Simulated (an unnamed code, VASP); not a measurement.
# Two plane-wave programs on KAs3

```
K As
1.0
    -2.26424    2.26424    4.41755
     2.26424   -2.26424    4.41755
     2.26424    2.26424   -4.41755
K As
1 3
Cartesian
  0.0000 0.0000 0.0000
  0.0000 0.0000 4.4175
  2.2642 0.0000 2.2088
  0.0000 2.2642 2.2088
```

Alike in both runs: functional PBE; k mesh 14 × 14 × 14; occupations gaussian, width 0.1 eV; no spin polarisation.

The unnamed code relaxed the structure, and its values are those at the end. VASP's run is a single point on that final structure, the one shown.

```csv
,VASP,unnamed code
version,VASP 6.6.1,unnamed code
potentials or method,"VASP PAW PBE potentials, release 64 (K_sv, As)","scalar-relativistic, plane waves, PAW"
plane-wave cutoff (eV),520,420
valence electrons in the cell,24,54
```

|  | VASP | unnamed code | unnamed code less VASP |
| --- | --- | --- | --- |
| gap on the k mesh at the Fermi level (eV) | none | none | - |
| pressure (GPa) | 0.1 | 0.0 | -0.13 |

A gap of «none» marks a metal or a gap that the smearing closes. The functional is the same, so the differences come from potentials, cutoffs and numerics. VASP's potentials hold 24 valence electrons a cell and the unnamed code's 54, so a difference there can come from the potentials and not from the codes.

Run times:

|  | unnamed code | VASP |
| --- | --- | --- |
| wall time | 5.2 min | not given |
| run on | 1 thread | 1 core |
| processor | Arm Neoverse V1 | virtual AMD Turin |
| launch command | `dft run input.yaml --threads 1 --pin off --max-ram 2560MiB --backend cpu --events-out ev --progress --plain --runs-dir out` | `mpirun -np 1 vasp_std > vasp.out` |

Each run was timed once on a shared host, so it is rough. The unnamed code's time covers its whole relaxation, of 6 steps. The unnamed code was a development build.
